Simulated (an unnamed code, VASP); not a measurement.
**Ti in VASP and in the unnamed code**

```xyz
1
Lattice="2.5218 0.0000 0.0000 0.0000 2.5218 0.0000 0.0000 0.0000 2.5218" Properties=species:S:1:pos:R:3 pbc="T T T"
Ti    0.0000    0.0000    0.0000
```

Alike in both runs: task single point; functional LDA; k mesh 14 × 14 × 14; occupations fermi-dirac, width 0.1 eV; no spin polarisation.

```csv
,VASP,unnamed code
version,VASP 6.6.1,unnamed code
potentials or method,"VASP PAW LDA potentials, release 64 (Ti_sv), cutoff 520 eV","plane waves (420 eV) with PAW, scalar-relativistic"
valence electrons in the cell,12,12
```

|  | VASP | unnamed code | unnamed code less VASP |
| --- | --- | --- | --- |
| pressure (GPa) | 3.8 | 3.8 | -0.01 |

LDA's correlation is that of Perdew and Zunger in VASP and of Perdew and Wang (1992) in the unnamed code.
